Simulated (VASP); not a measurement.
CuNiAu: single point with PBE

The system is CuNiAu.

```
Cu Ni Au
1.0
     2.74582    0.00000    0.00000
    -1.37291    2.37795    0.00000
     0.00000    0.00000    6.34098
Cu Ni Au
1 1 1
Direct
  0.00000 0.00000 0.35092
  0.66667 0.33333 0.65122
  0.33333 0.66667 0.99786
```

```json
{"Program": "VASP 6.6.1", "Task": "single point", "Functional": "PBE", "Potentials or basis": "VASP PAW PBE potentials, release 64 (Cu, Ni, Au)", "Cutoff": "600 eV", "k mesh": "1 × 6 × 3", "Occupations": "gaussian, width 0.1 eV", "Spin": "no spin polarisation", "Dipole correction": "no", "Further INCAR settings": "ALGO = Normal; EDIFF = 1e-06; NBANDS = 23; ISYM = 0"}
```

```json
{
  "Pressure": "-9.1 GPa",
  "Largest force": "0.445 eV/Å",
  "Band gap on the k mesh": "zero (band 16 reaches 8.83 eV, above the bottom of band 17 at 7.08 eV)"
}
```

Forces in eV/Å, atoms in the order of the input:
```
Cu   0.000  0.043 -0.321
Ni   0.000 -0.161  0.414
Au   0.000  0.119 -0.094
```

Stress tensor (GPa, compression positive):
```
-34.31   0.00   0.00
  0.00   5.08   7.47
  0.00   7.47   2.07
```

Levels at points of the mesh, in eV from the Fermi level:
| k point | band 13 | band 14 | band 15 | band 16 | band 17 | band 18 | band 19 | band 20 |
| --- | --- | --- | --- | --- | --- | --- | --- | --- |
| (0.00, 0.00, 0.00) | -1.08 | -1.05 | -0.70 | -0.69 | -0.34 | -0.17 | 10.40 | 11.01 |
| (0.00, 0.50, 0.00) | -0.13 | 0.03 | 0.18 | 1.40 | 2.01 | 2.56 | 5.62 | 6.22 |

It took 48 s on 1 thread of Intel Xeon 8259CL, on a shared host, peak memory 0.18 GiB.

Caveat: the k points lie up to 2.64 Å⁻¹ apart; spin-orbit coupling is left out, which moves the levels of the heavy elements. Spin polarisation is off, so any magnetic state and its effect on volume and gap are missing.
